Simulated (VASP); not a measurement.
# LaCuTe2 (P1) in VASP: a series of runs

LaCuTe2 is run at these levels: PBEsol; tasks: single point.

All numbers are computed with VASP 6.6.1; they aren't measurements. Logs are shortened: lines on timing, memory, paths and dates and some standing lists are left out, and cuts for length are marked.

### 1 The cell of the first run

The typed cell holds 4 atoms: a = 7.162 Å, b = 7.162 Å, c = 7.162 Å, α = 36.08°, β = 36.08°, γ = 36.08°.

### 2 Single point, PBEsol

INCAR reads:

```
  PREC = Accurate
  ENCUT = 520
  EDIFF = 1E-6
  ISMEAR = -1
  SIGMA = 0.19
  LREAL = False
  LASPH = True
  NELM = 100
  ALGO = Normal
  ISIF = 2
  LWAVE = False
  LCHARG = True
  GGA = PS
  LELF = True
  LVHAR = True
  NBANDS = 25
```

KPOINTS reads:

```
regular mesh
0
Gamma
  4 4 4
```

POSCAR reads:

```
LaCuTe2
1.0
    2.2177130000      1.2803970000      6.6887380000
   -2.2177130000      1.2803970000      6.6887380000
    0.0000000000     -2.5607950000      6.6887380000
Cu La Te
1 1 2
Direct
    0.9404891087     -0.0068900156      0.0608074750
    0.4869351808      0.5074247572      0.4960922220
    0.2573434460      0.2885923046      0.2147600637
    0.7260588776      0.6864789140      0.7843697566
```

Potentials or basis: VASP PAW PBE potentials, release 64 (Cu, La, Te).

The run is started by

```bash
> cat potpaw_PBE.64/Cu/POTCAR potpaw_PBE.64/La/POTCAR potpaw_PBE.64/Te/POTCAR > POTCAR
> mpirun -np 1 vasp_std > vasp.out
```

OUTCAR:

```text
PREC = Accurate
   ENCUT = 520
   EDIFF = 1E-6
   ISMEAR = -1
   LREAL = False
   LASPH = True
   NELM = 100
   ISIF = 2
   GGA = PS

 ion  position               nearest neighbor table
   1  0.940  0.993  0.061-   4 2.76   3 2.82   4 2.87   3 2.89   4 3.07
   2  0.487  0.507  0.496-   3 3.02   4 3.07   3 3.18   3 3.21   4 3.22   4 3.40
   3  0.257  0.289  0.215-   1 2.82   1 2.89   2 3.02   2 3.18   2 3.21   4 3.66
   4  0.726  0.686  0.784-   1 2.76   1 2.87   2 3.07   1 3.07   2 3.22   2 3.40   3 3.66

  LATTYP: Found a trigonal (rhomboedric) cell.
 ALAT       =     7.1621842660
 COS(alpha) =     0.8082436504

  Lattice vectors:

 A1 = (   2.2177130000,   1.2803970000,   6.6887380000)
 A2 = (  -2.2177130000,   1.2803970000,   6.6887380000)
 A3 = (   0.0000000000,  -2.5607950000,   6.6887380000)

Analysis of symmetry for initial positions (statically):
=====================================================================
 Subroutine PRICEL returns:
 Original cell was already a primitive cell.

 Routine SETGRP: Setting up the symmetry group for a
 trigonal (rhombohedral) supercell.

 Subroutine GETGRP returns: Found  1 space group operations
 (whereof  1 operations were pure point group operations)
 out of a pool of 12 trial point group operations.

The static configuration has the point symmetry C_1 .

Analysis of symmetry for dynamics (positions and initial velocities):
=====================================================================
 Subroutine PRICEL returns:
 Original cell was already a primitive cell.

 Routine SETGRP: Setting up the symmetry group for a
 trigonal (rhombohedral) supercell.

 Subroutine GETGRP returns: Found  1 space group operations
 (whereof  1 operations were pure point group operations)
 out of a pool of 12 trial point group operations.

The dynamic configuration has the point symmetry C_1 .

 Subroutine INISYM returns: Found  1 space group operations
 (whereof  1 operations are pure point group operations),
 and found     1 'primitive' translations

----------------------------------------------------------------------------------------

                                     Primitive cell

  volume of cell :     113.9582

  direct lattice vectors                    reciprocal lattice vectors
     2.217713000  1.280397000  6.688738000     0.225457487  0.130167927  0.049835018
    -2.217713000  1.280397000  6.688738000    -0.225457487  0.130167927  0.049835018
     0.000000000 -2.560795000  6.688738000     0.000000000 -0.260335854  0.049834998

  length of vectors
     7.162184266  7.162184266  7.162184518     0.265062817  0.265062817  0.265062793

  position of ions in fractional coordinates (direct lattice)
     0.940489109  0.993109984  0.060807475
     0.486935181  0.507424757  0.496092222
     0.257343446  0.288592305  0.214760064
     0.726058878  0.686478914  0.784369757

  ion indices of the primitive-cell ions
   primitive index   ion index
                 1           1
                 2           2
                 3           3
                 4           4

----------------------------------------------------------------------------------------

 KPOINTS: regular mesh

Automatic generation of k-mesh.
 Grid dimensions read from file:
 generate k-points for:    4    4    4

 Generating k-lattice:

  Cartesian coordinates                     Fractional coordinates (reciprocal lattice)
     0.056364372  0.032541982  0.012458754     0.250000000 -0.000000000 -0.000000000
    -0.056364372  0.032541982  0.012458754    -0.000000000  0.250000000 -0.000000000
     0.000000000 -0.065083964  0.012458750     0.000000000  0.000000000  0.250000000

  Length of vectors
     0.066265704  0.066265704  0.066265698

  Shift w.r.t. Gamma in fractional coordinates (k-lattice)
     0.000000000  0.000000000  0.000000000

 Subroutine IBZKPT returns following result:
 ===========================================

 Found     36 irreducible k-points:

 Following reciprocal coordinates:
            Coordinates               Weight
  0.000000  0.000000  0.000000      1.000000
  0.250000  0.000000 -0.000000      2.000000
  0.000000  0.250000 -0.000000      2.000000
 -0.000000 -0.000000  0.250000      2.000000
  0.500000  0.000000 -0.000000      1.000000
  0.000000  0.500000 -0.000000      1.000000
[... 16 lines left out ...]
  0.250000  0.250000  0.250000      2.000000
  0.500000  0.250000  0.250000      2.000000
 [... further k-points ...]
   k-points           NKPTS =     36   k-points in BZ     NKDIM =     36   number of bands    NBANDS=     25
   number of dos      NEDOS =    301   number of ions     NIONS =      4
   total plane-waves  NPLWV = 157464
   dimension x,y,z NGX =    54 NGY =   54 NGZ =   54
   dimension x,y,z NGXF=   108 NGYF=  108 NGZF=  108
   ions per type =               1   1   2
   NGX,Y,Z   is equivalent  to a cutoff of  12.53, 12.53, 12.53 a.u.
   NGXF,Y,Z  is equivalent  to a cutoff of  25.07, 25.07, 25.07 a.u.
 SYSTEM =  unknown system
   PREC   = accura    normal or accurate (medium, high low for compatibility)
   ISTART =      0    job   : 0-new  1-cont  2-samecut
   ICHARG =      2    charge: 1-file 2-atom 10-const
   ISPIN  =      1    spin polarized calculation?
   LNONCOLLINEAR =      F non collinear calculations
   LSORBIT =      F    spin-orbit coupling
   LASPH  =      T    aspherical Exc in radial PAW
   ENCUT  =  520.0 eV  38.22 Ry    6.18 a.u.  13.32 13.32 13.32*2*pi/ulx,y,z
   NELM   =    100;   NELMIN=  2; NELMDL= -5     # of ELM steps
   EDIFF  = 0.1E-05   stopping-criterion for ELM
   LREAL  =      F    real-space projection
   EDIFFG = 0.1E-04   stopping-criterion for IOM
   NSW    =      0    number of steps for IOM
   IBRION =     -1    ionic relax: 0-MD 1-quasi-New 2-CG
   NFREE  =      0    steps in history (QN), initial steepest desc. (CG)
   ISIF   =      2    stress and relaxation
   ISYM   =      2    0-nonsym 1-usesym 2-fastsym
   POTIM  = 0.5000    time-step for ionic-motion
   TEBEG  =    0.0;   TEEND  =   0.0 temperature during run
   PSTRESS=    0.0 pullay stress
   NELECT =      34.0000    total number of electrons
   NUPDOWN=      -1.0000    fix difference up-down
   EMIN   =  10.00;   EMAX   =-10.00  energy-range for DOS
   EFERMI =   0.00;   METHOD = LEGACY
   ISMEAR =    -1;   SIGMA  =   0.19  broadening in eV -4-tet -1-fermi 0-gaus
   EFERMI_NEDOS =   21; number of points for ismear=-14 and -15
   IALGO  =     38    algorithm
   IMIX   =      4    mixing-type and parameters
     AMIX     =   0.40;   BMIX     =  1.00
     AMIX_MAG =   1.60;   BMIX_MAG =  1.00
  volume/ion in A,a.u.               =      28.49       192.26
  Fermi-wavevector in a.u.,A,eV,Ry     =   1.093921  2.067211 16.281590  1.196663
  Thomas-Fermi vector in A             =   2.230216
   LORBIT       =      0    0 simple, 1 ext, 2 COOP (PROOUT), +10 PAW based schemes
   GGA     = PS    functional components
   LHFCALC =     F    Hartree Fock is set to
   AEXX    =    0.0000 exact exchange contribution
   IVDW    =     0    specifies the selected vdW correction
   LEPSILON=     F    determine dielectric tensor
   LRPA    =     F    only Hartree local field effects (RPA)
 non-spin polarized calculation
  energy-cutoff  :      520.00
  volume of cell :      113.96
 maximum number of plane-waves:      3103
 NGX is ok and might be reduce to    54
   NGX = 27   NGY = 27   NGZ = 27

 number of electron      33.9999995 magnetization

 Free energy of the ion-electron system (eV)
  ---------------------------------------------------
  ext. energy  EPLUGINS =         0.00000000
  ---------------------------------------------------
  free energy    TOTEN  =       -19.55619446 eV

  energy without entropy =      -19.46774639  energy(sigma->0) =      -19.51197042

 E-fermi :   6.9647     XC(G=0):  -9.8396

 val. band max:        6.5061501525   @ k =   0.5000   0.5000   0.5000
 cond. band min:       7.1084622001   @ k =   0.5000   0.5000  -0.0000
 fundamental gap:      0.6023120477
 Fermi energy:         6.9646688517

 k-point     1 :       0.0000    0.0000    0.0000
  band No.  band energies     occupation
      1     -26.0696      2.00000
      2     -10.0604      2.00000
      3      -9.7327      2.00000
      4      -9.7041      2.00000
      5      -5.0172      2.00000
      6      -3.4404      2.00000
[... 17 lines left out ...]
     24       8.8970      0.00008
     25       9.0388      0.00004

 k-point     2 :       0.2500    0.0000   -0.0000
  band No.  band energies     occupation
      1     -26.0591      2.00000
      2     -10.0103      2.00000
      3      -9.9027      2.00000
      4      -9.7572      2.00000
      5      -4.5856      2.00000
      6      -3.6022      2.00000
[... 17 lines left out ...]
     24       8.8991      0.00008
     25       8.9659      0.00005

 k-point     3 :       0.0000    0.2500   -0.0000
  band No.  band energies     occupation
      1     -26.0594      2.00000
      2     -10.0147      2.00000
      3      -9.8870      2.00000
      4      -9.7594      2.00000
      5      -4.6347      2.00000
      6      -3.5285      2.00000
[... 17 lines left out ...]
     24       8.8929      0.00008
     25       8.9913      0.00005

 k-point     4 :      -0.0000   -0.0000    0.2500
  band No.  band energies     occupation
      1     -26.0586      2.00000
      2     -10.0027      2.00000
      3      -9.9370      2.00000
      4      -9.7420      2.00000
      5      -4.5011      2.00000
      6      -3.7135      2.00000
[... 17 lines left out ...]
     24       8.9059      0.00007
     25       8.9774      0.00005
[... 477 lines left out ...]
 k-point    22 :       0.0000    0.5000    0.5000
  band No.  band energies     occupation
      1     -26.0485      2.00000
      2     -10.1339      2.00000
      3      -9.8972      2.00000
      4      -9.7926      2.00000
      5      -4.0126      2.00000
      6      -3.8276      2.00000
[... 17 lines left out ...]
     24       8.9066      0.00007
     25       9.0203      0.00004

 k-point    23 :       0.2500    0.2500    0.2500
  band No.  band energies     occupation
      1     -26.0696      2.00000
      2     -10.0697      2.00000
      3      -9.7329      2.00000
      4      -9.7042      2.00000
      5      -4.8258      2.00000
      6      -3.7087      2.00000
[... 17 lines left out ...]
     24       8.8147      0.00012
     25       9.0462      0.00003

 k-point    24 :       0.5000    0.2500    0.2500
  band No.  band energies     occupation
      1     -26.0590      2.00000
      2     -10.0165      2.00000
      3      -9.9036      2.00000
      4      -9.7574      2.00000
      5      -4.4752      2.00000
      6      -3.7002      2.00000
[... 17 lines left out ...]
     24       8.9223      0.00007
     25       9.0361      0.00004

 [... further k-points ...]

------------------------ aborting loop because EDIFF is reached ----------------------------------------

  FORCE on cell =-STRESS in cart. coord.  units (eV):
  Direction    XX          YY          ZZ          XY          YZ          ZX
  --------------------------------------------------------------------------------------
  -------------------------------------------------------------------------------------
  Total       -2.0485555      1.2515978     -0.1764629      0.6433792     -2.1235888      0.6312859
  in kB      -28.8013453     17.5966439     -2.4809529      9.0454891    -29.8562651      8.8754657
  external PRESSURE =      -4.5618848 kB  Pullay stress =       0.0000000 kB

 VOLUME and BASIS-vectors are now :
 -----------------------------------------------------------------------------
  energy-cutoff  :      520.00
  volume of cell :      113.96
      direct lattice vectors                 reciprocal lattice vectors
     2.217713000  1.280397000  6.688738000     0.225457487  0.130167927  0.049835018
    -2.217713000  1.280397000  6.688738000    -0.225457487  0.130167927  0.049835018
     0.000000000 -2.560795000  6.688738000     0.000000000 -0.260335854  0.049834998

 POSITION                                       TOTAL-FORCE (eV/Angst)
 -----------------------------------------------------------------------------------
     -0.11670      2.32006     13.34006        -0.029045     -0.277565      0.127193
     -0.04544      0.00278      9.96924         0.051058      0.153055     -0.342596
     -0.06930      0.14906      5.08809         0.135788     -0.585265      0.451463
      0.08778     -0.20000     14.69454        -0.157801      0.709775     -0.236060
 -----------------------------------------------------------------------------------
    total drift:                               -0.000127      0.000051     -0.000262

  FREE ENERGIE OF THE ION-ELECTRON SYSTEM (eV)
  ---------------------------------------------------
  free  energy   TOTEN  =       -19.5561944572 eV

  energy  without entropy=      -19.4677463923  energy(sigma->0) =      -19.51197042
```

Wall time 12 min (1 thread of Intel Xeon Platinum 8259CL at 2.50GHz (Skylake/Cascade Lake), shared host); peak memory 0.49 GiB.

What came out:

```
Free energy            : -19.5562 eV
Pressure               : -0.5 GPa
Largest force          : 0.764 eV/Å
Band gap on the k mesh : 0.60 eV (least direct gap 1.25 eV)
```

Forces in eV/Å, atoms in the order of the input:
```
Cu  -0.029 -0.278  0.127
La   0.051  0.153 -0.343
Te   0.136 -0.585  0.451
Te  -0.158  0.710 -0.236
```

Caveat: the atoms stand as in a frame of molecular dynamics; the PAW data sets were made with another functional, which shifts forces and pressure a little; spin-orbit coupling is left out, which moves the levels of the heavy elements. A k mesh can miss the band edges.

### 3 Single point, PBEsol

This run uses another cell than the first one, of 27.14 Å³/atom.

INCAR reads:

```
SYSTEM = LaCuTe2
ALGO     = Normal         ! electronic algorithm
EDIFF    = 1E-7           ! SCF threshold, eV
ENCUT    = 520            ! plane-wave cutoff, eV
GGA      = PS             ! functional
ISIF     = 2              ! what is computed and relaxed
ISMEAR   = -1             ! smearing method
LASPH    = .TRUE.         ! aspherical terms in the spheres
LCHARG   = .FALSE.        ! write CHGCAR
LREAL    = .FALSE.        ! projectors in reciprocal space
LWAVE    = .FALSE.        ! write WAVECAR
NBANDS   = 25             ! bands
NELM     = 100            ! most SCF steps
PREC     = Accurate       ! precision mode
SIGMA    = 0.02           ! smearing width, eV
```

KPOINTS reads:

```
k-points
0
G
  4 4 4
  0 0 0
```

POSCAR reads:

```
LaCuTe2
1.0
    2.1821740000      1.2598790000      6.5815490000
   -2.1821740000      1.2598790000      6.5815490000
    0.0000000000     -2.5197570000      6.5815490000
Cu La Te
1 1 2
Direct
    0.9968499167     -0.0290861452      0.0237853304
    0.5066653066      0.4946813860      0.5031852952
    0.2496102298      0.2708486828      0.2681473866
    0.7386766267      0.7515000771      0.7253728575
```

Potentials or basis: VASP PAW PBE potentials, release 64 (Cu, La, Te).

The run is started by

```bash
> cat potpaw_PBE.64/Cu/POTCAR potpaw_PBE.64/La/POTCAR potpaw_PBE.64/Te/POTCAR > POTCAR
> mpirun -np 1 vasp_std > vasp.out
```

It took 16 min on 1 thread of Intel Xeon Platinum 8259CL at 2.50GHz (Skylake/Cascade Lake), shared host; peak memory 0.47 GiB.

The run converged. Its results:

```yaml
Free_energy: -19.6335 eV
Pressure: 1.4 GPa
Largest_force: 0.333 eV/Å
Band_gap_on_the_k_mesh: 0.50 eV (least direct gap 1.09 eV)
```

Forces on the atoms (eV/Å):
```
Cu   0.007 -0.022 -0.063
La  -0.273  0.085 -0.112
Te   0.213  0.099  0.237
Te   0.053 -0.161 -0.062
```

Stress tensor (GPa, compression positive):
```
2.08 0.03 0.02
0.03 1.09 0.64
0.02 0.64 1.15
```

Levels at points of the mesh, in eV from the valence-band top:
```csv
k point,band 15,band 16,band 17,band 18,band 19,band 20
"(0.00, 0.00, 0.00)",-0.83,-0.73,-0.12,1.67,1.80,1.85
"(0.50, 0.00, 0.00)",-1.79,-0.33,-0.07,1.27,2.17,2.22
"(0.00, 0.50, 0.00)",-1.79,-0.32,-0.03,1.25,2.18,2.22
"(0.00, 0.00, 0.50)",-1.80,-0.28,-0.07,1.31,2.20,2.22
"(0.50, 0.50, 0.00)",-1.42,-0.85,-0.56,0.55,1.54,2.03
"(0.50, 0.00, 0.50)",-1.38,-0.81,-0.58,0.54,1.53,2.02
"(0.00, 0.50, 0.50)",-1.34,-0.81,-0.59,0.50,1.52,2.01
"(0.50, 0.50, 0.50)",-1.65,-0.15,-0.09,1.36,1.75,1.81
```

Caveat: the k points lie up to 0.42 Å⁻¹ apart; the atoms stand as in a frame of molecular dynamics; the PAW data sets were made with another functional, which shifts forces and pressure a little; spin-orbit coupling is left out, which moves the levels of the heavy elements. A k mesh can miss the band edges.
